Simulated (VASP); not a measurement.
# ZnSnN2 (P1) in VASP: single point with r2SCAN

Aim: the single point of ZnSnN2 with r2SCAN.

Program: VASP 6.6.1. These are calculated values, not measurements. Logs are shortened: lines on timing, memory, paths and dates and some standing lists are left out, and cuts for length are marked.

### 1 The cell of the first run

The typed cell holds 32 atoms: a = 6.413 Å, b = 6.413 Å, c = 8.628 Å, α = 90.00°, β = 90.00°, γ = 90.00°.

### 2 Single point, r2SCAN

POSCAR reads:

```
ZnSnN2
1.0
    6.4131212297      0.0000000000      0.0000000000
    0.0000000000      6.4131212297      0.0000000000
    0.0000000000      0.0000000000      8.6284541642
Zn N Sn
8 16 8
Direct
   -0.0206509428     -0.0392236465      0.0078016292
   -0.0034055180      0.0072900540      0.5051500439
   -0.0067991854      0.5069316303      0.0025302331
    0.0093718796      0.4954517288      0.4907412057
    0.5078140399      0.0065947607     -0.0045298960
    0.5098952418     -0.0029194832      0.4907784082
    0.5084011175      0.4952189248     -0.0027234311
    0.5201054027      0.5152919899      0.5124464841
    0.0032222999      0.0028424537      0.2598642767
    0.2538465970      0.2451093537     -0.0092635365
    0.0041109468     -0.0104170805      0.7522203719
    0.2287352675      0.2228719759      0.4962536647
    0.0052710683      0.4820014918      0.2548426356
    0.2312150273      0.7437961687     -0.0051094900
   -0.0153483766      0.5052692572      0.7485936504
    0.2768460062      0.7067399536      0.5048995935
    0.4962861119     -0.0141442828      0.2529317487
    0.7711572607      0.2223411891      0.0037467893
    0.5231602335      0.0042718669      0.7519978523
    0.7377749197      0.2607058155      0.4935209620
    0.5080675826      0.4832819916      0.2484639727
    0.7360907163      0.7364247191      0.0001889099
    0.5147794470      0.5071176551      0.7525397802
    0.7546690335      0.7649283125      0.4970024663
    0.2511312265      0.2545630967      0.2435742208
    0.2494440605      0.2482023874      0.7443852488
    0.2536845854      0.7738196149      0.2587703379
    0.2380691001      0.7402445440      0.7445403172
    0.7430623606      0.2463438540      0.2533315885
    0.7600338159      0.2509230595      0.7474290154
    0.7475490995      0.7489039780      0.2526603211
    0.7404237079      0.7583020538      0.7514541860
```

INCAR.step1 reads:

```
PREC = Accurate
ENCUT = 520
ISMEAR = -1
SIGMA = 0.069
LREAL = Auto
LASPH = True
NELM = 80
NBANDS = 166
GGA = PE
ALGO = Normal
EDIFF = 1E-4
LWAVE = True
LCHARG = False
LUSENCCL = False
```

INCAR.step2 reads:

```
PREC = Accurate
ENCUT = 520
EDIFF = 1E-6
ISMEAR = -1
SIGMA = 0.069
LREAL = Auto
LASPH = True
NELM = 80
ALGO = Normal
ISIF = 2
LWAVE = False
LCHARG = False
METAGGA = R2SCAN
LMIXTAU = True
NBANDS = 166
ISTART = 1
LUSENCCL = False
```

KPOINTS reads:

```
regular mesh
0
Gamma
  2 2 2
```

Potentials or basis: VASP PAW PBE potentials, release 64 (Zn, N, Sn_d).

Started as:

```
$ cat potpaw_PBE.64/Zn/POTCAR potpaw_PBE.64/N/POTCAR potpaw_PBE.64/Sn_d/POTCAR > POTCAR
$ cp INCAR.step1 INCAR
$ mpirun -np 1 vasp_std > vasp.out
$ cp INCAR.step2 INCAR
$ mpirun -np 1 vasp_std > vasp.out
```

OUTCAR:

```text
PREC = Accurate
   ENCUT = 520
   EDIFF = 1E-6
   ISMEAR = -1
   LREAL = Auto
   LASPH = True
   NELM = 80
   ISIF = 2
   METAGGA = R2SCAN
   ISTART = 1

 ion  position               nearest neighbor table
   1  0.979  0.961  0.008-  22 2.12  14 2.13  18 2.14   9 2.20  11 2.22   3 2.91  31 2.92  32 2.99
                            27 3.04   5 3.04  28 3.15  29 3.18  30 3.24  25 3.28  26 3.40
   2  0.997  0.007  0.505-  12 2.03   9 2.12  11 2.14  24 2.20  20 2.33  30 3.02  26 3.05  27 3.08
                            28 3.10  29 3.12  32 3.12  31 3.17  25 3.21
   3  0.993  0.507  0.003-  14 2.15  13 2.18  15 2.19  22 2.21  18 2.31  10 2.37   1 2.91  31 3.09
                            28 3.11  25 3.11  30 3.13  32 3.15  29 3.17  26 3.23  27 3.26
   4  0.009  0.495  0.491-  13 2.04  16 2.19  15 2.23  12 2.24  20 2.30  24 2.38  25 3.06  28 3.07
                            27 3.11  29 3.11  26 3.11  31 3.11  30 3.15  32 3.30
   5  0.508  0.007  0.995-  19 2.10  18 2.18  17 2.23  10 2.23  22 2.27  32 3.03   1 3.04  29 3.10
                            30 3.11  25 3.13  26 3.14  31 3.17  27 3.17  28 3.26
   6  0.510  0.997  0.491-  17 2.06  24 2.16  20 2.23  19 2.26  12 2.31  16 2.39  27 2.96  29 3.00
                            31 3.01  32 3.10  25 3.17  30 3.18  26 3.19  28 3.25
   7  0.508  0.495  0.997-  23 2.11  22 2.13  21 2.17  10 2.29  14 2.39  32 3.09  25 3.10  29 3.11
                            30 3.12  31 3.14  26 3.17  28 3.20  27 3.31
   8  0.520  0.515  0.512-  16 1.99  23 2.07  20 2.15  24 2.20  21 2.29  32 2.95  30 3.06  28 3.06
                            31 3.07  26 3.15  29 3.17  27 3.23  25 3.34
   9  0.003  0.003  0.260-   2 2.12  27 2.18   1 2.20  25 2.27  29 2.29  31 2.31
  10  0.254  0.245  0.991-  26 2.13  25 2.18   5 2.23   7 2.29   3 2.37
  11  0.004  0.990  0.752-   2 2.14  28 2.19   1 2.22  32 2.25  26 2.29  30 2.29
  12  0.229  0.223  0.496-   2 2.03  26 2.15  25 2.19   4 2.24   6 2.31
  13  0.005  0.482  0.255-   4 2.04  25 2.15   3 2.18  29 2.26  31 2.38  27 2.46
  14  0.231  0.744  0.995-   1 2.13   3 2.15  28 2.16  27 2.29   7 2.39
  15  0.985  0.505  0.749-  30 2.18   3 2.19  28 2.22   4 2.23  32 2.26  26 2.37
[... 11 lines left out ...]
  26  0.249  0.248  0.744-  10 2.13  12 2.15  11 2.29  19 2.35  15 2.37  23 2.38   2 3.05   4 3.11
                             5 3.14  30 3.14   8 3.15  28 3.16   7 3.17   6 3.19   3 3.23  28 3.26
  27  0.254  0.774  0.259-  17 2.07  16 2.17   9 2.18  14 2.29  13 2.46  21 2.48   6 2.96   1 3.04
                             2 3.08  25 3.09   4 3.11   5 3.17  31 3.17   8 3.23  31 3.25   3 3.26
  28  0.238  0.740  0.745-  16 2.09  14 2.16  11 2.19  15 2.22  23 2.32  19 2.49   8 3.06   4 3.07
                             2 3.10   3 3.11   1 3.15  26 3.16  32 3.19   7 3.20  32 3.22   6 3.25
  29  0.743  0.246  0.253-  20 2.07  21 2.14  18 2.17  13 2.26   9 2.29  17 2.30   6 3.00   5 3.10
                             4 3.11   7 3.11   2 3.12  25 3.16   8 3.17   3 3.17   1 3.18  31 3.19
  30  0.760  0.251  0.747-  15 2.18  19 2.19  20 2.20  18 2.22  23 2.27  11 2.29   2 3.02   8 3.06
                             5 3.11   7 3.12   3 3.13  26 3.14   4 3.15  32 3.16   6 3.18   1 3.24
  31  0.748  0.749  0.253-  24 2.11  22 2.18  17 2.21  21 2.29   9 2.31  13 2.38   1 2.92   6 3.01
                             8 3.07   3 3.09   4 3.11   7 3.14   5 3.17   2 3.17  27 3.17  29 3.19
  32  0.740  0.758  0.751-  19 2.10  22 2.15  23 2.17  24 2.20  11 2.25  15 2.26   8 2.95   1 2.99
                             5 3.03   7 3.09   6 3.10   2 3.12   3 3.15  30 3.16  28 3.19  28 3.22

  LATTYP: Found a simple tetragonal cell.
 ALAT       =     6.4131212297
 C/A-ratio  =     1.3454375576

  Lattice vectors:

 A1 = (   6.4131212297,   0.0000000000,   0.0000000000)
 A2 = (   0.0000000000,   6.4131212297,   0.0000000000)
 A3 = (   0.0000000000,   0.0000000000,   8.6284541642)

Analysis of symmetry for initial positions (statically):
=====================================================================
 Subroutine PRICEL returns:
 Original cell was already a primitive cell.

 Routine SETGRP: Setting up the symmetry group for a
 simple tetragonal supercell.

 Subroutine GETGRP returns: Found  1 space group operations
 (whereof  1 operations were pure point group operations)
 out of a pool of 16 trial point group operations.

The static configuration has the point symmetry C_1 .

Analysis of symmetry for dynamics (positions and initial velocities):
=====================================================================
 Subroutine PRICEL returns:
 Original cell was already a primitive cell.

 Routine SETGRP: Setting up the symmetry group for a
 simple tetragonal supercell.

 Subroutine GETGRP returns: Found  1 space group operations
 (whereof  1 operations were pure point group operations)
 out of a pool of 16 trial point group operations.

The dynamic configuration has the point symmetry C_1 .

 Subroutine INISYM returns: Found  1 space group operations
 (whereof  1 operations are pure point group operations),
 and found     1 'primitive' translations

[... 83 lines left out ...]
----------------------------------------------------------------------------------------

 KPOINTS: regular mesh

Automatic generation of k-mesh.
 Grid dimensions read from file:
 generate k-points for:    2    2    2

 Generating k-lattice:

  Cartesian coordinates                     Fractional coordinates (reciprocal lattice)
     0.077965156  0.000000000  0.000000000     0.500000000  0.000000000  0.000000000
     0.000000000  0.077965156  0.000000000     0.000000000  0.500000000  0.000000000
     0.000000000  0.000000000  0.057947807     0.000000000  0.000000000  0.500000000

  Length of vectors
     0.077965156  0.077965156  0.057947807

  Shift w.r.t. Gamma in fractional coordinates (k-lattice)
     0.000000000  0.000000000  0.000000000

 Subroutine IBZKPT returns following result:
 ===========================================

 Found      8 irreducible k-points:

 Following reciprocal coordinates:
            Coordinates               Weight
  0.000000  0.000000  0.000000      1.000000
  0.500000  0.000000  0.000000      1.000000
  0.000000  0.500000  0.000000      1.000000
  0.500000  0.500000  0.000000      1.000000
  0.000000  0.000000  0.500000      1.000000
  0.500000  0.000000  0.500000      1.000000
  0.000000  0.500000  0.500000      1.000000
  0.500000  0.500000  0.500000      1.000000
   k-points           NKPTS =      8   k-points in BZ     NKDIM =      8   number of bands    NBANDS=    166
   number of dos      NEDOS =    301   number of ions     NIONS =     32
   total plane-waves  NPLWV = 147456
   dimension x,y,z NGX =    48 NGY =   48 NGZ =   64
   dimension x,y,z NGXF=    96 NGYF=   96 NGZF=  128
   ions per type =               8  16   8
   NGX,Y,Z   is equivalent  to a cutoff of  12.44, 12.44, 12.33 a.u.
   NGXF,Y,Z  is equivalent  to a cutoff of  24.89, 24.89, 24.66 a.u.
 SYSTEM =  unknown system
   PREC   = accura    normal or accurate (medium, high low for compatibility)
   ISTART =      1    job   : 0-new  1-cont  2-samecut
   ICHARG =      0    charge: 1-file 2-atom 10-const
   ISPIN  =      1    spin polarized calculation?
   LNONCOLLINEAR =      F non collinear calculations
   LSORBIT =      F    spin-orbit coupling
   LASPH  =      T    aspherical Exc in radial PAW
   ENCUT  =  520.0 eV  38.22 Ry    6.18 a.u.  11.92 11.92 16.04*2*pi/ulx,y,z
   NELM   =     80;   NELMIN=  2; NELMDL=  0     # of ELM steps
   EDIFF  = 0.1E-05   stopping-criterion for ELM
   LREAL  =      T    real-space projection
   EDIFFG = 0.1E-04   stopping-criterion for IOM
   NSW    =      0    number of steps for IOM
   IBRION =     -1    ionic relax: 0-MD 1-quasi-New 2-CG
   NFREE  =      0    steps in history (QN), initial steepest desc. (CG)
   ISIF   =      2    stress and relaxation
   ISYM   =      2    0-nonsym 1-usesym 2-fastsym
   POTIM  = 0.5000    time-step for ionic-motion
   TEBEG  =    0.0;   TEEND  =   0.0 temperature during run
   PSTRESS=    0.0 pullay stress
   NELECT =     288.0000    total number of electrons
   NUPDOWN=      -1.0000    fix difference up-down
   EMIN   =  10.00;   EMAX   =-10.00  energy-range for DOS
   EFERMI =   0.00;   METHOD = LEGACY
   ISMEAR =    -1;   SIGMA  =   0.07  broadening in eV -4-tet -1-fermi 0-gaus
   EFERMI_NEDOS =   21; number of points for ismear=-14 and -15
   IALGO  =     38    algorithm
   IMIX   =      4    mixing-type and parameters
     AMIX     =   0.40;   BMIX     =  1.00
     AMIX_MAG =   1.60;   BMIX_MAG =  1.00
  volume/ion in A,a.u.               =      11.09        74.84
  Fermi-wavevector in a.u.,A,eV,Ry     =   1.527033  2.885674 31.726461  2.331829
  Thomas-Fermi vector in A             =   2.634985
   LORBIT       =      0    0 simple, 1 ext, 2 COOP (PROOUT), +10 PAW based schemes
   METAGGA = R2SCAN    functional components
   LHFCALC =     F    Hartree Fock is set to
   AEXX    =    0.0000 exact exchange contribution
   IVDW    =     0    specifies the selected vdW correction
   LEPSILON=     F    determine dielectric tensor
   LRPA    =     F    only Hartree local field effects (RPA)
 non-spin polarized calculation
  energy-cutoff  :      520.00
  volume of cell :      354.87
 maximum number of plane-waves:      9600
 NGX is ok and might be reduce to    48
   NGX = 23   NGY = 23   NGZ = 33

 number of electron     288.0000005 magnetization

 Free energy of the ion-electron system (eV)
  ---------------------------------------------------
  ext. energy  EPLUGINS =         0.00000000
  ---------------------------------------------------
  free energy    TOTEN  =      -406.46913739 eV

  energy without entropy =     -406.39321265  energy(sigma->0) =     -406.43117502

 E-fermi :   8.2725     XC(G=0): -13.2691

 val. band max:        8.2699940392   @ k =   0.0000   0.0000   0.0000
 cond. band min:       8.9495068972   @ k =   0.0000   0.0000   0.5000
 fundamental gap:      0.6795128580
 Fermi energy:         8.2724745686

 k-point     1 :       0.0000    0.0000    0.0000
  band No.  band energies     occupation
      1     -15.0453      2.00000
      2     -14.9511      2.00000
      3     -14.8412      2.00000
      4     -14.7760      2.00000
      5     -14.7372      2.00000
      6     -14.7155      2.00000
[... 1261 lines left out ...]
    155      13.7785      0.00000
    156      13.8193      0.00000
 [bands above 156 left out]

------------------------ aborting loop because EDIFF is reached ----------------------------------------

  FORCE on cell =-STRESS in cart. coord.  units (eV):
  Direction    XX          YY          ZZ          XY          YZ          ZX
  --------------------------------------------------------------------------------------
  -------------------------------------------------------------------------------------
  Total       10.8677428      9.9565745      4.4325939      0.6705558     -0.1581035      0.3424569
  in kB       49.0657044     44.9519604     20.0122826      3.0274267     -0.7138058      1.5461249
  external PRESSURE =      38.0099825 kB  Pullay stress =       0.0000000 kB

 VOLUME and BASIS-vectors are now :
 -----------------------------------------------------------------------------
  energy-cutoff  :      520.00
  volume of cell :      354.87
      direct lattice vectors                 reciprocal lattice vectors
     6.413121230  0.000000000  0.000000000     0.155930313  0.000000000  0.000000000
     0.000000000  6.413121230  0.000000000     0.000000000  0.155930313  0.000000000
     0.000000000  0.000000000  8.628454164     0.000000000  0.000000000  0.115895615

 POSITION                                       TOTAL-FORCE (eV/Angst)
 -----------------------------------------------------------------------------------
      6.28068      6.16158      0.06732         0.753365      1.186439     -0.518462
      6.39128      0.04675      4.35866        -0.474010     -0.119269     -0.214006
      6.36952      3.25101      0.02183         0.387918     -0.645982      0.035778
      0.06010      3.17739      4.23434        -0.094905     -0.044943      0.528331
      3.25667      0.04229      8.58937        -0.524336      0.057330     -0.045217
      3.27002      6.39440      4.23466        -0.163565      0.468879      1.296687
[... 24 lines left out ...]
      4.79412      4.80281      2.18007         0.348623     -0.886071     -0.179748
      4.74843      4.86308      6.48389         0.722601     -0.505023     -0.497146
 -----------------------------------------------------------------------------------
    total drift:                               -0.055848     -0.097092      0.057001

  FREE ENERGIE OF THE ION-ELECTRON SYSTEM (eV)
  ---------------------------------------------------
  free  energy   TOTEN  =      -406.4691373942 eV

  energy  without entropy=     -406.3932126520  energy(sigma->0) =     -406.43117502
```

Run time: 3.5 min. Hardware: 1 × NVIDIA H100 80GB with 1 thread of AMD EPYC 7R13 (Zen 3), shared host; peak memory 1.6 GiB.

What came out:

- Free energy: -406.4691 eV
- Pressure: 3.8 GPa
- Largest force: 2.690 eV/Å
- Band gap on the k mesh: 0.05 eV (least direct gap 0.05 eV)

Forces in eV/Å, atoms in the order of the input:
```
Zn   0.753  1.186 -0.518
Zn  -0.474 -0.119 -0.214
Zn   0.388 -0.646  0.036
Zn  -0.095 -0.045  0.528
Zn  -0.524  0.057 -0.045
Zn  -0.164  0.469  1.297
Zn  -0.659 -0.066  0.304
Zn   0.336 -0.753 -1.030
N   -0.075 -0.780 -0.496
N    0.804  0.228  0.437
N   -0.098  0.333 -0.432
N    0.504 -0.164  0.673
N   -0.360  1.170 -0.572
N    0.092  0.096  0.720
N    0.699 -0.419 -0.246
N   -0.691  0.717 -0.591
N    0.533  0.860 -0.572
N   -0.335  0.295 -0.016
N   -1.156  0.298 -0.434
N   -0.130 -0.032  1.116
N   -0.415  0.667 -0.337
N    0.073 -0.051  0.784
N   -0.756 -0.686  0.254
N    0.407  0.003  0.090
Sn  -0.297  0.641 -0.211
Sn   0.468 -0.446  0.476
Sn  -0.927 -2.420 -0.718
Sn   0.497  0.506  0.870
Sn   1.026  0.513 -0.816
Sn  -0.494 -0.021  0.341
Sn   0.349 -0.886 -0.180
Sn   0.723 -0.505 -0.497
```

Caveat: the k points lie up to 0.49 Å⁻¹ apart; the smearing spreads over this small gap; the atoms stand as in a frame of molecular dynamics; semilocal functionals underestimate gaps, and a narrow one can read as zero; the PAW data sets were made with another functional, which shifts forces and pressure a little; spin-orbit coupling is left out, which moves the levels of the heavy elements.

The gap in the log of VASP goes by the Fermi energy; the results here count the filled bands.